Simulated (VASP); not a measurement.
Runs of VASP 6.6.1 on ZrC. The structure is that of space group Fm-3m (No. 225), or close to it. The cells are those of the table. 

```tsv
task	cell	cutoff (eV)	smearing	gap on the mesh (eV)	pressure (GPa)	relaxed volume (Å³/atom)
relaxation of cell and atoms	relaxed from a = 3.345 Å, angles 60.0°, 2 atoms	600	tetrahedron	none	0.0	13.08
single point	a = 3.332 Å, angles 60.0°, 2 atoms	660	fermi-dirac 0.1 eV	none	0.1	-
relaxation of cell and atoms	relaxed from a = 3.345 Å, angles 60.0°, 2 atoms	600	fermi-dirac 0.1 eV	none	0.0	13.08
single point	a = 3.329 Å, angles 60.0°, 2 atoms	520	tetrahedron	none	(a)	-
single point	a = 3.332 Å, angles 60.0°, 2 atoms	520	fermi-dirac 0.1 eV	none	0.2	-
```

Alike in all rows: level r2SCAN; potentials or basis VASP PAW PBE potentials, release 64 (Zr_sv, C); no spin polarisation; k mesh 14 × 14 × 14.

Task: Estimate the missing entries.

Result: (a) 0.8.

Caveats: the PAW data sets were made with another functional, which shifts forces and pressure a little; tetrahedron occupations give inexact forces and stress in metals (at least some runs).

A k mesh can miss the band edges, and the runs leave out spin-orbit coupling on Zr.

A gap of «none» marks levels without a gap at the run's occupations.

Wall time of the runs with 2 atoms in the input: r2SCAN single point (3 runs), 2 to 3.6 min each; r2SCAN cell relaxation (2 runs), 4.3 to 4.4 min each. They ran on one MPI rank of AMD EPYC 9R45 (Zen 5) or Intel Xeon (Emerald Rapids). Launch command: `mpirun -np 1 vasp_std > vasp.out`. The times give a sense of scale, and aren't a controlled comparison. The hosts were shared with other jobs.
